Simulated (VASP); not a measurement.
Cd, 2 atoms in the cell. Symmetry: P6_3/mmc, No. 194, hexagonal system. Conventional cell: a = 2.957 Å, b = 2.957 Å, c = 5.549 Å, α = 90.00°, β = 90.00°, γ = 120.00°. Within 3.9 Å of Cd (site symmetry -6m2) lie 12 Cd at 2.96 to 3.26 Å. 

- Program: VASP 6.6.1
- Task: relaxation of cell and atoms
- Functional: PBEsol
- Potentials or basis: VASP PAW PBE potentials, release 64 (Cd)
- Cutoff: 500 eV
- k mesh: 18 × 18 × 8
- Occupations: fermi-dirac, width 0.1 eV
- Spin: no spin polarisation
- Target pressure: 4 GPa
- Dipole correction: no
- Further INCAR settings: ALGO = Normal; EDIFF = 1e-07; IBRION = 2; EDIFFG = -0.002; NSW = 100; ISIF = 3

Potentials or basis: VASP PAW PBE potentials, release 64 (Cd).

Run with:

```sh
$ cat potpaw_PBE.64/Cd/POTCAR > POTCAR
$ mpirun -np 1 vasp_std > vasp.out
```

Hardware: 1 thread of Oxide Virtual Turin-like Processor, with other jobs on the host.

Q: Estimate the wall time of this run.

A: Wall time 8.7 min on 1 thread of Oxide Virtual Turin-like Processor (shared host), peak memory 0.21 GiB. Counts: scf iterations 79, k points 185, ion steps 11.
